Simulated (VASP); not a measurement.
A run of VASP 6.6.1:

File INCAR:

```
PREC = Accurate
ENCUT = 600
EDIFF = 1E-7
ISMEAR = 0
SIGMA = 0.2
LREAL = F
LASPH = T
NELM = 100
ALGO = Normal
ISIF = 3
LWAVE = F
LCHARG = F
GGA = PE
IBRION = 2
NSW = 36
EDIFFG = -0.08
```

Contents of KPOINTS:

```
regular mesh
0
Gamma
  4 4 3
```

POSCAR

```
ScGa5S
1.0
    3.2912572000     -3.5299386700      0.0000000000
    3.2912572000      3.5299386700      0.0000000000
    0.0000000000      0.0000000000      5.9367385700
Sc Ga S
1 5 1
Direct
    0.5000000000      0.5000000000      0.5000000000
    0.5000000000      0.5000000000      0.0000000000
    0.0000000000      0.5000000000      0.0000000000
    0.5000000000      0.0000000000      0.0000000000
    0.7955496800      0.2044503200      0.0000000000
    0.2044503200      0.7955496800      0.0000000000
    0.0000000000      0.0000000000      0.5000000000
```

Potentials or basis: VASP PAW PBE potentials, release 64 (Sc_sv, Ga_d, S).

Run with:

```console
$ cat potpaw_PBE.64/Sc_sv/POTCAR potpaw_PBE.64/Ga_d/POTCAR potpaw_PBE.64/S/POTCAR > POTCAR
$ mpirun -np 1 vasp_std > vasp.out
```

Hardware: 1 thread of Intel(R) Xeon(R) 6975P-C (Granite Rapids) (shared host).

Task: Estimate the wall time of this run.

Result: Run time: 18 min on 1 thread of Intel(R) Xeon(R) 6975P-C (Granite Rapids), with other jobs on the host, peak memory 0.33 GiB. Counts: scf iterations 223, k points 14, ion steps 16.
